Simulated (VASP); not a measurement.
Wanted: the native input for a VASP 6.6.1 run.

```
Task                   : single point
Functional             : PBE
Potentials or basis    : VASP PAW PBE potentials, release 64 (Hf_pv, Br, F)
Cutoff                 : 600 eV
k mesh                 : 4 × 4 × 4
Occupations            : gaussian, width 0.1 eV
Spin                   : no spin polarisation
Dipole correction      : no
Further INCAR settings : ALGO = Normal; EDIFF = 1e-06; NBANDS = 27
```

The structure of HfBrF3 lies in POSCAR:

```
HfBrF3
1.0
    4.2217144321      0.0000000000      0.0000000000
    0.0000000000      4.2217144321      0.0000000000
    0.0000000000      0.0000000000      4.2217144321
Hf Br F
1 1 3
Direct
    0.0000000000      0.0000000000      0.0000000000
    0.5000000000      0.5000000000      0.5000000000
    0.0000000000      0.0000000000      0.5000000000
    0.0000000000      0.5000000000      0.0000000000
    0.5000000000      0.0000000000      0.0000000000
```

The cell was generated, and may not be a known phase.

One way to write it, as run:

INCAR

```
SYSTEM = HfBrF3
ALGO     = Normal         ! electronic algorithm
EDIFF    = 1E-6           ! SCF threshold, eV
ENCUT    = 600            ! plane-wave cutoff, eV
GGA      = PE             ! functional
GGA_COMPAT= .False.      
ISIF     = 2              ! what is computed and relaxed
ISMEAR   = 0              ! smearing method
LASPH    = .True.         ! aspherical terms in the spheres
LCHARG   = .False.        ! write CHGCAR
LREAL    = .False.        ! projectors in reciprocal space
LWAVE    = .False.        ! write WAVECAR
NBANDS   = 27             ! bands
NELM     = 120            ! most SCF steps
PREC     = Accurate       ! precision mode
SIGMA    = 0.1            ! smearing width, eV
```

KPOINTS

```
k-points
0
Gamma
  4 4 4
  0 0 0
```

Potentials or basis: VASP PAW PBE potentials, release 64 (Hf_pv, Br, F).

Command:

```sh
$ cat potpaw_PBE.64/Hf_pv/POTCAR potpaw_PBE.64/Br/POTCAR potpaw_PBE.64/F/POTCAR > POTCAR
$ mpirun -np 1 vasp_std > vasp.out
```

Results of the run:

```json
{"Pressure": "-1.9 GPa", "Band gap on the k mesh": "0.62 eV"}
```

Caveat: semilocal functionals underestimate gaps, and a narrow one can read as zero; spin-orbit coupling is left out, which moves the levels of the heavy elements.

Wall time 21 s on 1 thread of Intel(R) Xeon(R) Processor (Emerald Rapids) (shared host), peak memory 0.21 GiB.
